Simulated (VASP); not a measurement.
Si7O16 (a cell with a defect): relaxation of the atoms with PBE+D3(BJ)

The system is Si7O16 (a cell with a defect).

```
Si O
1.0
    -4.17900   -4.17900    0.00000
     4.17900   -4.17900    0.00000
     0.00000    0.00000    5.32980
Si O
7 16
Direct
  0.50000 0.50000 0.00000
  0.50000 0.50000 0.50000
  0.00000 0.50000 0.25000
  0.00000 0.00000 0.00000
  0.50000 0.00000 0.25000
  0.00000 0.00000 0.50000
  0.50000 0.00000 0.75000
  0.19380 0.50000 0.00000
  0.00000 0.19380 0.25000
  0.80620 0.50000 0.00000
  0.00000 0.80620 0.25000
  0.19380 0.50000 0.50000
  0.00000 0.19380 0.75000
  0.80620 0.50000 0.50000
  0.00000 0.80620 0.75000
  0.69380 0.00000 0.00000
  0.50000 0.69380 0.25000
  0.30620 0.00000 0.00000
  0.50000 0.30620 0.25000
  0.69380 0.00000 0.50000
  0.50000 0.69380 0.75000
  0.30620 0.00000 0.50000
  0.50000 0.30620 0.75000
```

* Program: VASP 6.6.1
* Task: relaxation of the atoms
* Functional: PBE
* Dispersion: D3(BJ)
* Potentials or basis: VASP PAW PBE potentials, release 64 (Si, O)
* Cutoff: 520 eV
* k mesh: 2 × 2 × 3
* Occupations: gaussian, width 0.02 eV
* Spin: no spin polarisation
* Dipole correction: no
* Further INCAR settings: LREAL = Auto; ALGO = Normal; EDIFF = 1e-06; IBRION = 2; EDIFFG = -0.03; NSW = 80

```yaml
Energy_gained_by_relaxing: 21.5 meV/atom
Ionic_steps: 11
Pressure_after_relaxing: 7.6 GPa
Largest_force_after_relaxing: 0.028 eV/Å
Band_gap_on_the_k_mesh: zero (bands 62 and 63 overlap by 0.13 eV)
Dispersion_energy_per_atom: -0.214 eV
```

Forces in eV/Å, atoms in the order of the input:
```
Si   0.000  0.000 -0.002
Si   0.000  0.000  0.002
Si   0.000  0.000  0.000
Si   0.000  0.000  0.010
Si   0.000  0.000  0.000
Si   0.000  0.000 -0.010
Si   0.000  0.000  0.000
O   -0.010 -0.010 -0.005
O    0.010 -0.010  0.000
O    0.010  0.010 -0.005
O   -0.010  0.010  0.000
O   -0.010 -0.010  0.005
O    0.020 -0.020  0.000
O    0.010  0.010  0.005
O   -0.020  0.020  0.000
O   -0.001 -0.001  0.003
O    0.006 -0.006  0.000
O    0.001  0.001  0.003
O   -0.006  0.006  0.000
O   -0.001 -0.001 -0.003
O   -0.010  0.010  0.000
O    0.001  0.001 -0.003
O    0.010 -0.010  0.000
```

Stress tensor (GPa, compression positive):
```
 6.46 -0.73  0.00
-0.73  6.46  0.00
 0.00  0.00  9.76
```

Step by step:
| step | energy change (eV) | largest force (eV/Å) | pressure (GPa) |
| --- | --- | --- | --- |
| 1 | 0.0000 | 1.7433 | 4.46 |
| 2 | -0.3511 | 1.5299 | 7.14 |
| 3 | -0.3760 | 1.1002 | 6.39 |
| 4 | -0.4516 | 0.9189 | 7.74 |
| 5 | -0.4762 | 0.3364 | 7.21 |
| 6 | -0.4909 | 0.2528 | 7.57 |
| 7 | -0.4921 | 0.1657 | 7.48 |
| 8 | -0.4948 | 0.0647 | 7.56 |
| 9 | -0.4948 | 0.0717 | 7.56 |
| 10 | -0.4953 | 0.0352 | 7.56 |
| 11 | -0.4953 | 0.0283 | 7.56 |

Final structure:
```xyz
23
Lattice="-4.1790 -4.1790 0.0000 4.1790 -4.1790 0.0000 0.0000 0.0000 5.3298" Properties=species:S:1:pos:R:3 pbc="T T T"
Si    0.0000   -4.1790    5.3196
Si    0.0000   -4.1790    2.6751
Si    2.0895   -2.0895    1.3324
Si    0.0000    0.0000    0.0017
Si   -2.0895   -2.0895    1.3324
Si    0.0000    0.0000    2.6632
Si   -2.0895   -2.0895    3.9973
O     1.2275   -2.9515    0.0879
O     0.8096   -0.8096    1.3324
O    -1.2275   -5.4065    0.0879
O     3.3694   -3.3694    1.3324
O     1.2275   -2.9515    2.5770
O     0.7737   -0.7737    3.9973
O    -1.2275   -5.4065    2.5770
O     3.4053   -3.4053    3.9973
O    -2.8989   -2.8989    0.0074
O     0.8316   -5.0106    1.3324
O    -1.2801   -1.2801    0.0074
O    -0.8316   -3.3474    1.3324
O    -2.8989   -2.8989    2.6575
O     0.8192   -4.9982    3.9973
O    -1.2801   -1.2801    2.6575
O    -0.8192   -3.3598    3.9973
```

Levels at points of the mesh, in eV from the Fermi level:
```csv
k point,band 59,band 60,band 61,band 62,band 63,band 64,band 65,band 66
"(0.00, 0.00, 0.00)",-0.57,-0.03,-0.01,0.04,0.20,0.69,6.53,7.56
"(0.50, 0.00, 0.00)",-0.52,-0.51,-0.38,-0.17,0.31,0.33,7.32,8.36
"(0.00, 0.50, 0.00)",-0.37,-0.24,-0.03,-0.02,-0.02,0.09,7.54,7.83
"(0.50, 0.50, 0.00)",-0.34,-0.32,-0.18,0.00,0.11,0.35,8.25,8.55
```

Run time: 25 min on 1 thread of AMD EPYC 7R43 64-Core Processor (Zen 3), with other jobs on the host, peak memory 0.34 GiB.

Caveat: the k points lie up to 0.53 Å⁻¹ apart.
